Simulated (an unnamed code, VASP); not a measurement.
Two plane-wave programs on Ca

```xyz
1
Lattice="0.0000 2.6715 2.6715 2.6715 0.0000 2.6715 2.6715 2.6715 0.0000" Properties=species:S:1:pos:R:3 pbc="T T T"
Ca    0.0000    0.0000    0.0000
```

Alike in both runs: task single point; functional LDA; k mesh 10 × 10 × 10; occupations methfessel-paxton of order 1, width 0.2 eV; no spin polarisation.

|  | VASP | unnamed code |
| --- | --- | --- |
| version | VASP 6.6.1 | unnamed code |
| potentials or method | VASP PAW LDA potentials, release 64 (Ca_sv), cutoff 520 eV | plane waves (420 eV) with PAW, scalar-relativistic |
| valence electrons in the cell | 10 | 10 |

```tsv
	VASP	unnamed code	unnamed code less VASP
pressure (GPa)	-0.1	-0.1	0.00
```

LDA's correlation is that of Perdew and Zunger in VASP and of Perdew and Wang (1992) in the unnamed code.

Time and hardware:

|  | VASP | unnamed code |
| --- | --- | --- |
| wall time | not given | 0.3 s |
| run on | 1 core | 2 threads |
| processor | Intel Xeon Platinum 8259CL (Skylake/Cascade Lake) | Intel Xeon 6975P-C (Granite Rapids) |
| launch command | `mpirun -np 1 vasp_std > vasp.out` | `dft run input.yaml --threads 2 --pin off --max-ram 5120MiB --backend cpu --events-out ev --progress --plain --runs-dir out` |

Each time is that of a single run on a shared host, so it is rough. A time includes anything else that the run computed. The unnamed code was a development build.
